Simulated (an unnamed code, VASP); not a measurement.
# MgIF in VASP and in the unnamed code

INCAR

```
PREC     = Accurate       # precision mode
ENCUT    = 520            # plane-wave cutoff, eV
EDIFF    = 1E-7           # SCF threshold, eV
ISMEAR   = 0              # smearing method
SIGMA    = 0.01           # smearing width, eV
LREAL    = F              # projectors in reciprocal space
LASPH    = T              # aspherical terms in the spheres
NELM     = 60             # most SCF steps
ALGO     = Normal         # electronic algorithm
ISIF     = 2              # what is computed and relaxed
LWAVE    = F              # write WAVECAR
LCHARG   = F              # write CHGCAR
LDIPOL   = T            
IDIPOL   = 3            
DIPOL    = 0.5 0.5 0.308
GGA      = PE             # functional
NBANDS   = 15             # bands
```

Contents of KPOINTS:

```
regular mesh
0
Gamma
  12 12 1
```

POSCAR

```
MgIF
1.0
    3.7136410535      0.0000000000      0.0000000000
   -1.8568205267      3.2161074928      0.0000000000
    0.0000000000      0.0000000000     29.2555049944
Mg F I
1 1 1
Direct
    0.0000000000      0.0000000000      0.3194890822
    0.3333333333      0.6666666667      0.3460913384
    0.6666666667      0.3333333333      0.2573228075
```

Input for the unnamed code:

```yaml
crystal:
  lattice:
    - [3.7136410535, 0.0, 0.0]
    - [-1.8568205267, 3.2161074928, 0.0]
    - [0.0, 0.0, 29.2555049944]
  atoms:
    - { symbol: Mg, position: [0.0, 0.0, 0.3194890822] }
    - { symbol: F, position: [0.3333333333, 0.6666666667, 0.3460913384] }
    - { symbol: I, position: [0.6666666667, 0.3333333333, 0.2573228075] }
  periodic: [true, true, false]
kpoints:
  mp_grid: { grid: [12, 12, 1] }
  band_path:
    path: [[0.0, 0.0, 0.0], [0.5, 0.0, 0.0], [0.3333333333, 0.3333333333, 0.0]]
    npoints: 1
hamiltonian:
  xc: pbe
scf:
  occupations: { method: fixed }
  n_extra_bands: 4
output:
  forces: true
  stress: true
  eigenvalues: true
```

Alike in both runs: task single point; functional PBE; k mesh 12 × 12 × 1; no spin polarisation.

```csv
,VASP,unnamed code
version,VASP 6.6.1,unnamed code
potentials or method,"VASP PAW PBE potentials, release 64 (Mg, F, I)","plane waves, PAW"
plane-wave cutoff (eV),520,420
occupations,"gaussian, width 0.01 eV",fixed
valence electrons in the cell,16,34
```

|  | VASP | unnamed code | unnamed code less VASP |
| --- | --- | --- | --- |
| gap on the k mesh at the Fermi level (eV) | 1.48 | 1.50 | +0.027 |
| rms of the force components (eV/Å) | 0.057 | 0.062 | +0.0057 |

Atom by atom the forces differ by 0.006 eV/Å (rms over components). VASP's potentials hold 16 valence electrons a cell and the unnamed code's 34, so a difference there can come from the potentials and not from the codes.

Spin-orbit coupling is off throughout.

Run times:

|  | VASP | unnamed code |
| --- | --- | --- |
| wall time | not given | 3.2 s |
| run on | 1 core | 2 threads |
| processor | Intel Xeon 6975P-C | AMD EPYC 9R45 (Zen 5) |
| launch command | `mpirun -np 1 vasp_std > vasp.out` | `dft run input.yaml --threads 2 --pin off --max-ram 2764MiB --backend cpu --events-out ev --progress --plain --runs-dir out` |

Each run was timed once on a host shared with other jobs, which can slow it. A run may also have computed things that aren't shown. The unnamed code was a development build.
